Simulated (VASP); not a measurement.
## ZnS: single point with r2SCAN

The system is ZnS.

```xyz
2
Lattice="0.0000 2.6945 2.6945 2.6945 0.0000 2.6945 2.6945 2.6945 0.0000" Properties=species:S:1:pos:R:3 pbc="T T T"
Zn    1.3473    1.3473    1.3473
S     0.0000    0.0000    0.0000
```

```
Program             : VASP 6.6.1
Task                : single point
Functional          : r2SCAN
Potentials or basis : VASP PAW PBE potentials, release 64 (Zn, S)
Cutoff              : 550 eV
k mesh              : 8 × 8 × 8
Occupations         : gaussian, width 0.01 eV
Spin                : no spin polarisation
```

| Property | Result |
| --- | --- |
| Pressure | 0.0 GPa |
| Band gap on the k mesh | 2.71 eV |

Levels at points of the mesh, in eV from the valence-band top:
```tsv
k point	band 7	band 8	band 9	band 10	band 11	band 12
(0.00, 0.00, 0.00)	0.00	0.00	0.00	2.71	6.90	6.90
(0.50, 0.00, 0.00)	-5.45	-0.90	-0.90	3.83	7.39	7.39
(0.50, 0.50, 0.00)	-4.65	-2.31	-2.31	3.71	4.48	11.83
```

It took 55 s on 1 thread of Intel Xeon 8481C, on a shared host, peak memory 0.18 GiB.

Caveat: the PAW data sets were made with another functional, which shifts forces and pressure a little.
